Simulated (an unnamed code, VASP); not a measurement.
**AgI in VASP and in the unnamed code**

The input INCAR:

```
  PREC = Accurate
  ENCUT = 500
  EDIFF = 1E-6
  ISMEAR = -1
  SIGMA = 0.05
  LREAL = F
  LASPH = T
  NELM = 120
  ALGO = Normal
  ISIF = 2
  LWAVE = F
  LCHARG = T
  GGA = PE
  LELF = T
  LVHAR = T
  NBANDS = 16
  GGA_COMPAT = F
```

KPOINTS

```
regular mesh
0
Gamma
  7 7 7
```

File POSCAR:

```
AgI
1.0
    0.0000000000      3.2365000000      3.2365000000
    3.2365000000      0.0000000000      3.2365000000
    3.2365000000      3.2365000000      0.0000000000
I Ag
1 1
Direct
    0.7500000000      0.7500000000      0.7500000000
    0.0000000000      0.0000000000      0.0000000000
```

Contents of input.yaml:

```yaml
crystal:
  lattice:
    - [0.0, 3.2365, 3.2365]
    - [3.2365, 0.0, 3.2365]
    - [3.2365, 3.2365, 0.0]
  atoms:
    - { symbol: I, position: [0.75, 0.75, 0.75] }
    - { symbol: Ag, position: [0.0, 0.0, 0.0] }
hamiltonian:
  xc: pbe
  pseudopotentials: { kind: paw }
kpoints:
  mp_grid: { grid: [7, 7, 7] }
scf:
  occupations: { method: fermi_dirac, width: 0.05 }
output:
  forces: true
  stress: true
  eigenvalues: true
  write_density: true
  write_potential: true
  elf: true
  volumetric_format: npy
```

Alike in both runs: task single point; functional PBE; k mesh 7 × 7 × 7; occupations fermi-dirac, width 0.05 eV; no spin polarisation.

|  | VASP | unnamed code |
| --- | --- | --- |
| version | VASP 6.6.1 | unnamed code |
| potentials or method | VASP PAW PBE potentials, release 64 (I, Ag) | unnamed-code PAW |
| plane-wave cutoff (eV) | 500 | 420 |
| valence electrons in the cell | 18 | 36 |

|  | VASP | unnamed code | unnamed code less VASP |
| --- | --- | --- | --- |
| gap on the k mesh at the Fermi level (eV) | 1.34 | 1.34 | -0.003 |
| least direct gap on the mesh (eV) | 1.34 | 1.34 | -0.003 |
| pressure (GPa) | 2.2 | 2.2 | +0.05 |

With one functional, cell and mesh, what is left measures potentials, basis and numerics. VASP's potentials hold 18 valence electrons a cell and the unnamed code's 36, so a difference there can come from the potentials and not from the codes.

Spin-orbit coupling is off throughout. Noted on the unnamed code's run: odd divisions of the mesh miss points on the zone boundary, where band edges often lie, so the gap on the mesh can be too wide.

How long it took:

- unnamed code: 1.4 s of wall time on 2 threads of an Intel Xeon Platinum 8488C (Sapphire Rapids), started by `dft run input.yaml --threads 2 --pin off --max-ram 5120MiB --backend cpu --events-out ev --progress --plain --runs-dir out`.

Each run was timed once on a host shared with other jobs, which can slow it. A time includes anything else that the run computed. The unnamed code was a development build.
